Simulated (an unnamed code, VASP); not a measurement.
**Hf4C3: VASP beside the unnamed code**

Contents of INCAR:

```
ALGO     = Normal         # electronic algorithm
EDIFF    = 1E-7           # SCF threshold, eV
EDIFFG   = -0.04          # ionic threshold
ENCUT    = 600            # plane-wave cutoff, eV
GGA      = PE             # functional
IBRION   = 2              # ionic algorithm
ISIF     = 3              # what is computed and relaxed
ISMEAR   = 0              # smearing method
LASPH    = True           # aspherical terms in the spheres
LCHARG   = False          # write CHGCAR
LREAL    = False          # projectors in reciprocal space
LWAVE    = False          # write WAVECAR
NELM     = 100            # most SCF steps
NSW      = 90             # ionic steps
PREC     = Accurate       # precision mode
SIGMA    = 0.1            # smearing width, eV
```

The input KPOINTS:

```
k-points
0
Gamma
  6 6 6
```

File POSCAR:

```
Hf4C3
1.0
   -2.4682831900      2.4682831900      2.4682831900
    2.4682831900     -2.4682831900      2.4682831900
    2.4682831900      2.4682831900     -2.4682831900
Hf C
4 3
Direct
    0.2838667800      0.2838667800      0.2838667800
    0.0000000000      0.0000000000      0.7161332200
    0.0000000000      0.7161332200      0.0000000000
    0.7161332200      0.0000000000      0.0000000000
    0.0000000000      0.5000000000      0.5000000000
    0.5000000000      0.0000000000      0.5000000000
    0.5000000000      0.5000000000      0.0000000000
```

Input for the unnamed code:

```yaml
crystal:
  lattice:
    - [-2.46828319, 2.46828319, 2.46828319]
    - [2.46828319, -2.46828319, 2.46828319]
    - [2.46828319, 2.46828319, -2.46828319]
  atoms:
    - { symbol: Hf, position: [0.28386678, 0.28386678, 0.28386678] }
    - { symbol: Hf, position: [0.0, 0.0, 0.71613322] }
    - { symbol: Hf, position: [0.0, 0.71613322, 0.0] }
    - { symbol: Hf, position: [0.71613322, 0.0, 0.0] }
    - { symbol: C, position: [0.0, 0.5, 0.5] }
    - { symbol: C, position: [0.5, 0.0, 0.5] }
    - { symbol: C, position: [0.5, 0.5, 0.0] }
basis:
  ecutwfc: 420
kpoints:
  mp_grid: { grid: [6, 6, 6] }
hamiltonian:
  xc: pbe
scf:
  occupations: { method: gaussian, width: 0.1 }
  lower_state_search: "off"
output:
  forces: true
  stress: true
  eigenvalues: true
relax:
  adjacent_minimum: "off"
  f_tol: 0.04
  max_steps: 70
  cell: { stress_tol: 0.4 }
```

Alike in both runs: task relaxation of cell and atoms; functional PBE; k mesh 6 × 6 × 6; occupations gaussian, width 0.1 eV; no spin polarisation.

```csv
,VASP,unnamed code
version,VASP 6.6.1,unnamed code
potentials or method,"VASP PAW PBE potentials, release 64 (Hf_pv, C), cutoff 600 eV","scalar-relativistic, plane waves, PAW"
valence electrons in the cell,52,116
```

|  | VASP | unnamed code | unnamed code less VASP |
| --- | --- | --- | --- |
| gap on the k mesh at the Fermi level, each at its own relaxed structure (eV) | none | none | - |
| relaxed volume (Å³/atom) | 13.31 | 13.38 | +0.068 |
| relaxed cell length with the largest relative difference (Å) | 4.946 | 4.955 | +0.0085 |

A gap of «none» marks a metal or a gap that the smearing closes. VASP's potentials hold 52 valence electrons a cell and the unnamed code's 116, so a difference there can come from the potentials and not from the codes.

Neither program's run includes spin-orbit coupling. Noted on VASP's run: the volume moved by over 15 %.

Cost of the runs:

|  | VASP | unnamed code |
| --- | --- | --- |
| wall time | not given | 144 s |
| run on | 1 core | 1 thread |
| processor | Intel Xeon Platinum 8259CL (Skylake/Cascade Lake) | Arm Neoverse V1 |
| launch command | `mpirun -np 1 vasp_std > vasp.out` | `dft run input.yaml --threads 1 --pin off --max-ram 2560MiB --backend cpu --events-out ev --progress --plain --runs-dir out` |

Each time is that of a single run on a host shared with other jobs, which can slow it. The unnamed code's time covers its whole relaxation, of 11 steps. The unnamed code was a development build. These times show the scale of the cost.
